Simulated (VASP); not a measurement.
# PtSe2 (P-3m1) in VASP: a series of runs

The runs below take PtSe2 through vibrations by perturbation theory, with LDA.

Program: VASP 6.6.1. These are calculated values, not measurements. Logs are shortened: lines on timing, memory, paths and dates and some standing lists are left out, and cuts for length are marked.

## (1) The cell of the first run

Symmetry: P-3m1, No. 164, trigonal system. The conventional cell has a = 3.741 Å, b = 3.741 Å, c = 4.764 Å, α = 90.00°, β = 90.00°, γ = 120.00°. Pt (site symmetry -3m) has 6 Se at 2.50 Å within 3.3 Å. Se (site symmetry 3m) has 3 Pt at 2.50 Å and 6 Se at 3.11 to 3.32 Å within 3.4 Å.

## (2) Vibrations by perturbation theory, LDA

INCAR reads:

```
SYSTEM = PtSe2
PREC = Accurate
ENCUT = 520
EDIFF = 1E-8
ISMEAR = -1
SIGMA = 0.15
LREAL = .FALSE.
LASPH = .TRUE.
NELM = 80
ALGO = Normal
ISIF = 2
LWAVE = .FALSE.
LCHARG = .FALSE.
IBRION = 8
NSW = 1
```

KPOINTS reads:

```
regular mesh
0
G
  12 12 8
  0 0 0
```

POSCAR reads:

```
PtSe2
1.0
    3.7414042287      0.0000000000      0.0000000000
   -1.8707021144      3.2401511079      0.0000000000
    0.0000000000      0.0000000000      4.7642008407
Pt Se
1 2
Direct
    0.0000000000      0.0000000000      0.0000000000
    0.3333333333      0.6666666667      0.2647678366
    0.6666666667      0.3333333333      0.7352321634
```

Potentials or basis: VASP PAW LDA potentials, release 64 (Pt, Se).

Started as:

```
> cat potpaw_LDA.64/Pt/POTCAR potpaw_LDA.64/Se/POTCAR > POTCAR
> mpirun -np 1 vasp_std > vasp.out
```

OUTCAR:

```text
SYSTEM = PtSe2
   PREC = Accurate
   ENCUT = 520
   EDIFF = 1E-8
   ISMEAR = -1
   LREAL = .FALSE.
   LASPH = .TRUE.
   NELM = 80
   ISIF = 2
   IBRION = 8
   NSW = 1

 ion  position               nearest neighbor table
   1  0.000  0.000  0.000-   2 2.50   3 2.50   3 2.50   2 2.50   3 2.50   2 2.50
   2  0.333  0.667  0.265-   1 2.50   1 2.50   1 2.50
   3  0.667  0.333  0.735-   1 2.50   1 2.50   1 2.50

  LATTYP: Found a hexagonal cell.
 ALAT       =     3.7414042287
 C/A-ratio  =     1.2733723889

  Lattice vectors:

 A1 = (   3.7414042287,   0.0000000000,   0.0000000000)
 A2 = (  -1.8707021144,   3.2401511079,   0.0000000000)
 A3 = (   0.0000000000,   0.0000000000,   4.7642008407)

Analysis of symmetry for initial positions (statically):
=====================================================================
 Subroutine PRICEL returns:
 Original cell was already a primitive cell.

 Routine SETGRP: Setting up the symmetry group for a
 hexagonal supercell.

 Subroutine GETGRP returns: Found 12 space group operations
 (whereof 12 operations were pure point group operations)
 out of a pool of 24 trial point group operations.

The static configuration has the point symmetry D_3d.

Analysis of symmetry for dynamics (positions and initial velocities):
=====================================================================
 Subroutine PRICEL returns:
 Original cell was already a primitive cell.

 Routine SETGRP: Setting up the symmetry group for a
 hexagonal supercell.

 Subroutine GETGRP returns: Found 12 space group operations
 (whereof 12 operations were pure point group operations)
 out of a pool of 24 trial point group operations.

The dynamic configuration has the point symmetry D_3d.

 Subroutine INISYM returns: Found 12 space group operations
 (whereof 12 operations are pure point group operations),
 and found     1 'primitive' translations

----------------------------------------------------------------------------------------

                                     Primitive cell

  volume of cell :      57.7550

  direct lattice vectors                    reciprocal lattice vectors
     3.741404229  0.000000000  0.000000000     0.267279326  0.154313791  0.000000000
    -1.870702114  3.240151108  0.000000000     0.000000000  0.308627581  0.000000000
     0.000000000  0.000000000  4.764200841     0.000000000  0.000000000  0.209898792

  length of vectors
     3.741404229  3.741404229  4.764200841     0.308627581  0.308627581  0.209898792

  position of ions in fractional coordinates (direct lattice)
     0.000000000  0.000000000  0.000000000
     0.333333333  0.666666667  0.264767837
     0.666666667  0.333333333  0.735232163

  ion indices of the primitive-cell ions
   primitive index   ion index
                 1           1
                 2           2
                 3           3

----------------------------------------------------------------------------------------

 KPOINTS: regular mesh

Automatic generation of k-mesh.
 Grid dimensions read from file:
 generate k-points for:   12   12    8

 Generating k-lattice:

  Cartesian coordinates                     Fractional coordinates (reciprocal lattice)
     0.022273277  0.012859483  0.000000000     0.083333333 -0.000000000  0.000000000
     0.000000000  0.025718965  0.000000000     0.000000000  0.083333333  0.000000000
     0.000000000  0.000000000  0.026237349     0.000000000  0.000000000  0.125000000

[... 103 lines left out ...]
  energy without entropy =      -17.06045864  energy(sigma->0) =      -17.09058770

 E-fermi :   7.0228     XC(G=0): -11.2056

 val. band max:        6.9923767492   @ k =   0.0833   0.0833   0.0000
 cond. band min:       7.0337390356   @ k =   0.0000   0.3333   0.2500
 fundamental gap:      0.0413622865
 Fermi energy:         7.0227661681

 k-point     1 :       0.0000    0.0000    0.0000
  band No.  band energies     occupation
      1      -8.8408      2.00000
      2      -5.5454      2.00000
      3      -0.2598      2.00000
      4       0.6114      2.00000
      5       0.6114      2.00000
      6       3.1683      2.00000
      7       3.1683      2.00000
      8       4.5957      2.00000
      9       6.0544      1.99686
     10       6.0544      1.99686
     11       7.9244      0.00489
     12       8.1940      0.00081
     13       8.1940      0.00081
     14      10.2447      0.00000
[... 401 lines left out ...]
      2      -5.8765      2.00000
      3       0.0716      2.00000
      4       0.7656      2.00000
      5       1.1750      2.00000
      6       2.4645      2.00000
      7       3.0198      2.00000
      8       3.9198      2.00000
      9       5.1893      1.99999
     10       5.8937      1.99892
     11       7.1930      0.48640
     12       8.0097      0.00277
     13       8.2801      0.00046
     14      11.6798      0.00000
     15      12.2435      0.00000

 [... further k-points ...]

------------------------ aborting loop because EDIFF is reached ----------------------------------------

  FORCE on cell =-STRESS in cart. coord.  units (eV):
  Direction    XX          YY          ZZ          XY          YZ          ZX
  --------------------------------------------------------------------------------------
  -------------------------------------------------------------------------------------
  Total        0.1719794      0.1719794      0.1063328     -0.0000000     -0.0000000     -0.0000000
  in kB        4.7708646      4.7708646      2.9497670     -0.0000000     -0.0000000     -0.0000000
  external PRESSURE =       4.1638321 kB  Pullay stress =       0.0000000 kB

 VOLUME and BASIS-vectors are now :
 -----------------------------------------------------------------------------
  energy-cutoff  :      520.00
  volume of cell :       57.76
      direct lattice vectors                 reciprocal lattice vectors
     3.741404229  0.000000000  0.000000000     0.267279326  0.154313791  0.000000000
    -1.870702114  3.240151108  0.000000000     0.000000000  0.308627581  0.000000000
     0.000000000  0.000000000  4.764200841     0.000000000  0.000000000  0.209898792

 POSITION                                       TOTAL-FORCE (eV/Angst)
 -----------------------------------------------------------------------------------
      0.00000      0.00000      0.00000         0.000000      0.000000      0.000000
     -0.00000      2.16010      1.26141        -0.000000     -0.000000      0.050035
      1.87070      1.08005      3.50279         0.000000      0.000000     -0.050035
 -----------------------------------------------------------------------------------
    total drift:                               -0.000000     -0.000000      0.000000

  FREE ENERGIE OF THE ION-ELECTRON SYSTEM (eV)
  ---------------------------------------------------
  free  energy   TOTEN  =       -17.1207167511 eV

  energy  without entropy=      -17.0604586393  energy(sigma->0) =      -17.09058770

[... ionic steps 2 to 3 ...]

--------------------------------------- Ionic step        4  -------------------------------------------

------------------------ aborting loop because EDIFF is reached ----------------------------------------
[... 11 lines left out ...]
[... ionic steps 8 to 8 ...]

--------------------------------------- Ionic step        9  -------------------------------------------

 Free energy of the ion-electron system (eV)
  ---------------------------------------------------
  ---------------------------------------------------
  free energy    TOTEN  =        -0.08928617 eV

  energy without entropy =       -0.08927185

------------------------ aborting loop because EDIFF is reached ----------------------------------------

 INTERNAL STRAIN TENSOR  FOR ION    2  DIRECTION 3   (eV/Angst):
 -----------------------------------------------------------------------------
   -10.59942  0.00000  0.00000
     0.00000-10.59942 -0.00000
    -0.00000  0.00000-11.60015

 INTERNAL STRAIN TENSOR FOR ION    3 for displacements in x,y,z  (eV/Angst):
          X           Y           Z          XY          YZ          ZX
  --------------------------------------------------------------------------------
  x     0.00000    -0.00000     0.00000    -4.21367    -0.00000     7.68089
  y    -4.21367     4.21367     0.00000    -0.00000     8.44010    -0.00000
  z    10.59942    10.59942    11.60015    -0.00000     0.00000    -0.00000

 SECOND DERIVATIVES (NOT SYMMETRIZED)
 ------------------------------------
               1X          1Y          1Z          2X          2Y          2Z          3X          3Y          3Z
  1X   -15.341797    0.000000    0.000000    7.670898   -0.000000    0.000000    7.670898   -0.000000    0.000000
  1Y     0.000000  -15.341797    0.000000   -0.000000    7.670898    0.000000   -0.000000    7.670898    0.000000
  1Z    -0.000000    0.000000  -15.229251    0.000000    0.000000    7.614625    0.000000    0.000000    7.614625
  2X     7.676830   -0.000000   -0.000000   -7.595458    0.000000    0.000000   -0.081372    0.000000   -0.000000
  2Y    -0.000000    7.676830    0.000000    0.000000   -7.595458   -0.000000    0.000000   -0.081372    0.000000
  2Z    -0.000000    0.000000    7.612846    0.000000    0.000000  -10.004266   -0.000000   -0.000000    2.391419
  3X     7.676830   -0.000000   -0.000000   -0.081372    0.000000   -0.000000   -7.595458    0.000000    0.000000
  3Y    -0.000000    7.676830    0.000000    0.000000   -0.081372    0.000000    0.000000   -7.595458   -0.000000
  3Z    -0.000000    0.000000    7.612846   -0.000000   -0.000000    2.391419    0.000000    0.000000  -10.004266

 Eigenvectors and eigenvalues of the dynamical matrix
 ----------------------------------------------------

   1 f  =    6.556077 THz    41.193046 2PiTHz  218.687185 cm-1    27.113743 meV
             X         Y         Z           dx          dy          dz
      0.000000  0.000000  0.000000    -0.378361    0.551377    0.000000
     -0.000000  2.160101  1.261407     0.297473   -0.433500   -0.000000
      1.870702  1.080050  3.502794     0.297473   -0.433500    0.000000
[... 43 lines left out ...]
   9 f/i=    0.001260 THz     0.007916 2PiTHz    0.042025 cm-1     0.005210 meV
             X         Y         Z           dx          dy          dz
      0.000000  0.000000  0.000000    -0.128268   -0.732375    0.000000
     -0.000000  2.160101  1.261407    -0.081573   -0.465761    0.000000
      1.870702  1.080050  3.502794    -0.081573   -0.465761    0.000000

--------------------------------------------------------------------------------------------------------

 ELASTIC MODULI CONTR FROM IONIC RELAXATION (kBar)
 Direction    XX          YY          ZZ          XY          YZ          ZX
 --------------------------------------------------------------------------------
 XX        -633.9539   -371.7587   -550.3332      0.0000    262.5926     -0.0000
 YY        -371.7587   -633.9539   -550.3332      0.0000   -262.5926      0.0000
 ZZ        -550.3332   -550.3332   -602.2927      0.0000      0.0000      0.0000
 XY           0.0000      0.0000      0.0000   -131.0976      0.0000    238.9714
 YZ         262.5926   -262.5926      0.0000      0.0000   -525.9810      0.0000
 ZX          -0.0000      0.0000      0.0000    238.9714      0.0000   -435.6092
 --------------------------------------------------------------------------------
```

It took 8.6 min on 1 thread of Intel Xeon 6975P-C (Granite Rapids), shared host; peak memory 1.2 GiB.

What came out:

- Highest phonon frequency at Γ, LO-TO splitting left out: 219 cm⁻¹

Phonon frequencies in cm⁻¹ (negative: imaginary):
```csv
q point,frequencies
"(0.000, 0.000, 0.000)",0 0 0 161 161 207 218 219 219
```

Caveat: spin-orbit coupling is left out, which moves the levels of the heavy elements.

## (3) Vibrations by perturbation theory, LDA

This run uses another cell than the first one, of 21.01 Å³/atom.

INCAR reads:

```
ALGO = Normal
EDIFF = 1E-8
ENCUT = 520
IBRION = 8
ISIF = 2
ISMEAR = -1
LASPH = T
LCHARG = F
LREAL = F
LWAVE = F
NBANDS = 18
NELM = 100
NSW = 1
PREC = Accurate
SIGMA = 0.15
```

KPOINTS reads:

```
k-points
0
Gamma
  12 12 8
```

POSCAR reads:

```
PtSe2
1.0
    3.7522905796      0.0000000000      0.0000000000
   -1.8761452898      3.2495789643      0.0000000000
    0.0000000000      0.0000000000      5.1695494298
Pt Se
1 2
Direct
    0.0000000000      0.0000000000      0.0000000000
    0.3333333333      0.6666666667      0.2451852875
    0.6666666667      0.3333333333      0.7548147125
```

Potentials or basis: VASP PAW LDA potentials, release 64 (Pt, Se).

Started as:

```
> cat potpaw_LDA.64/Pt/POTCAR potpaw_LDA.64/Se/POTCAR > POTCAR
> mpirun -np 1 vasp_std > vasp.out
```

OUTCAR:

```text
EDIFF = 1E-8
   ENCUT = 520
   IBRION = 8
   ISIF = 2
   ISMEAR = -1
   LASPH = T
   LREAL = F
   NELM = 100
   NSW = 1
   PREC = Accurate

 ion  position               nearest neighbor table
   1  0.000  0.000  0.000-   2 2.51   3 2.51   2 2.51   3 2.51   3 2.51   2 2.51
   2  0.333  0.667  0.245-   1 2.51   1 2.51   1 2.51
   3  0.667  0.333  0.755-   1 2.51   1 2.51   1 2.51

  LATTYP: Found a hexagonal cell.
 ALAT       =     3.7522905796
 C/A-ratio  =     1.3777049832

  Lattice vectors:

 A1 = (   3.7522905796,   0.0000000000,   0.0000000000)
 A2 = (  -1.8761452898,   3.2495789643,   0.0000000000)
 A3 = (   0.0000000000,   0.0000000000,   5.1695494298)

Analysis of symmetry for initial positions (statically):
[... 760 lines left out ...]
  x     0.00000     0.00000     0.00000    -4.61357     0.00000     8.97371
  y    -4.61357     4.61357     0.00000     0.00000     9.68904     0.00000
  z    10.87380    10.87380    14.04767     0.00000     0.00000     0.00000

 SECOND DERIVATIVES (NOT SYMMETRIZED)
 ------------------------------------
               1X          1Y          1Z          2X          2Y          2Z          3X          3Y          3Z
  1X   -14.479814    0.000000    0.000000    7.239907    0.000000    0.000000    7.239907    0.000000    0.000000
  1Y     0.000000  -14.479814    0.000000    0.000000    7.239907    0.000000    0.000000    7.239907    0.000000
  1Z     0.000000    0.000000  -15.176184    0.000000    0.000000    7.588092    0.000000    0.000000    7.588092
  2X     7.244776    0.000000    0.000000   -7.540441    0.000000    0.000000    0.295664    0.000000    0.000000
  2Y     0.000000    7.244776    0.000000    0.000000   -7.540441    0.000000    0.000000    0.295664    0.000000
  2Z     0.000000    0.000000    7.588659   -0.000000    0.000000   -9.292658    0.000000    0.000000    1.703999
  3X     7.244776    0.000000    0.000000    0.295664    0.000000    0.000000   -7.540441    0.000000    0.000000
  3Y     0.000000    7.244776    0.000000    0.000000    0.295664    0.000000    0.000000   -7.540441    0.000000
  3Z     0.000000    0.000000    7.588659    0.000000    0.000000    1.703999   -0.000000    0.000000   -9.292658

 Eigenvectors and eigenvalues of the dynamical matrix
 ----------------------------------------------------

   1 f  =    6.519337 THz    40.962199 2PiTHz  217.461659 cm-1    26.961797 meV
             X         Y         Z           dx          dy          dz
      0.000000  0.000000  0.000000     0.000000   -0.000000    0.668840
     -0.000000  2.166386  1.267497    -0.000000    0.000000   -0.525668
      1.876145  1.083193  3.902052    -0.000000    0.000000   -0.525668
[... 43 lines left out ...]
   9 f/i=    0.001065 THz     0.006689 2PiTHz    0.035512 cm-1     0.004403 meV
             X         Y         Z           dx          dy          dz
      0.000000  0.000000  0.000000    -0.577667   -0.468083    0.000000
     -0.000000  2.166386  1.267497    -0.367391   -0.297696    0.000000
      1.876145  1.083193  3.902052    -0.367391   -0.297696    0.000000

--------------------------------------------------------------------------------------------------------

 ELASTIC MODULI CONTR FROM IONIC RELAXATION (kBar)
 Direction    XX          YY          ZZ          XY          YZ          ZX
 --------------------------------------------------------------------------------
 XX        -684.6781   -408.5128   -706.1373      0.0000    289.9896     -0.0000
 YY        -408.5128   -684.6781   -706.1373      0.0000   -289.9896     -0.0000
 ZZ        -706.1373   -706.1373   -912.2468      0.0000     -0.0000     -0.0000
 XY           0.0000      0.0000      0.0000   -138.0827      0.0000    268.5800
 YZ         289.9896   -289.9896     -0.0000      0.0000   -609.0119     -0.0000
 ZX          -0.0000     -0.0000     -0.0000    268.5800     -0.0000   -522.4061
 --------------------------------------------------------------------------------
```

stdout:

```text
POSCAR found type information on POSCAR PtSe
 POSCAR found :  2 types and       3 ions
 scaLAPACK will be used
 LDA part: xc-table for (Slater(with rela. corr.)+CA(PZ))
 , standard interpolation
 POSCAR, INCAR and KPOINTS ok, starting setup
 FFT: planning ... GRIDC
 FFT: planning ... GRID_SOFT
 FFT: planning ... GRID
 WAVECAR not read
 entering main loop
 Linear response reoptimize wavefunctions to high precision
 Linear response DOF=           4
 Linear response progress:
 first order change of Fermi-energy  -0.63979E-04
 force on displaced ion       1 direction 1 : -14.480   0.000   0.000
 Linear response progress:
 first order change of Fermi-energy  -0.23375E-03
 force on displaced ion       1 direction 3 :   0.000   0.000 -15.176
 Linear response progress:
 first order change of Fermi-energy  -0.85250E-05
 force on displaced ion       2 direction 1 :  -7.540   0.001  -0.000
 Linear response progress:
 first order change of Fermi-energy  -0.78753E+00
 force on displaced ion       2 direction 3 :  -0.000  -0.000  -9.293
 Linear response finished
```

It took 42 min on 1 thread of Intel Xeon Platinum 8259CL at 2.50GHz (Skylake/Cascade Lake), shared host; peak memory 1.5 GiB.

Results:

```
Highest phonon frequency at Γ, LO-TO splitting left out : 217 cm⁻¹
```

Phonon frequencies in cm⁻¹ (negative: imaginary):
```tsv
q point	frequencies
(0.000, 0.000, 0.000)	0 0 0 164 164 195 212 212 217
```

Caveat: the cell stands under pressure or tension, which shifts response properties; spin-orbit coupling is left out, which moves the levels of the heavy elements.
